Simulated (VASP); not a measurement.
Set up this calculation in VASP 6.6.1, as the native input.

```yaml
Task: single point
Functional: LDA
Potentials_or_basis: VASP PAW LDA potentials, release 64 (Ti_sv, B)
Cutoff: 500 eV
k_mesh: 15 × 15 × 14
Occupations: gaussian, width 0.1 eV
Spin: no spin polarisation
Dipole_correction: no
Further_INCAR_settings: ALGO = Normal; EDIFF = 1e-06; NBANDS = 16
```

The structure of TiB2 lies in POSCAR:

```
TiB2
1.0
    3.0259273100      0.0000000000      0.0000000000
   -1.5129636600      2.6205299200      0.0000000000
    0.0000000000      0.0000000000      3.2287677100
Ti B
1 2
Direct
    0.0000000000      0.0000000000      0.0000000000
    0.3333333300      0.6666666700      0.5000000000
    0.6666666700      0.3333333300      0.5000000000
```

These files were run (other wordings do the same):

INCAR

```
SYSTEM = TiB2
PREC     = Accurate       ! precision mode
ENCUT    = 500            ! plane-wave cutoff, eV
EDIFF    = 1E-6           ! SCF threshold, eV
ISMEAR   = 0              ! smearing method
SIGMA    = 0.1            ! smearing width, eV
LREAL    = .False.        ! projectors in reciprocal space
LASPH    = .True.         ! aspherical terms in the spheres
NELM     = 120            ! most SCF steps
ALGO     = Normal         ! electronic algorithm
ISIF     = 2              ! what is computed and relaxed
LWAVE    = .False.        ! write WAVECAR
LCHARG   = .True.         ! write CHGCAR
LELF     = .True.         ! ELF
LVHAR    = .True.       
NBANDS   = 16             ! bands
GGA_COMPAT= .False.
```

KPOINTS

```
regular mesh
0
Gamma
  15 15 14
  0 0 0
```

Potentials or basis: VASP PAW LDA potentials, release 64 (Ti_sv, B).

The run is started by

```sh
$ cat potpaw_LDA.64/Ti_sv/POTCAR potpaw_LDA.64/B/POTCAR > POTCAR
$ mpirun -np 1 vasp_std > vasp.out
```

It gave:

```
Pressure               : -10.2 GPa
Band gap on the k mesh : zero (bands 9 and 10 overlap by 0.59 eV)
```

Caveat: the cell stands under tension.

It took 54 s on 1 thread of Intel(R) Xeon(R) Processor (Emerald Rapids), on a shared host, peak memory 0.19 GiB.
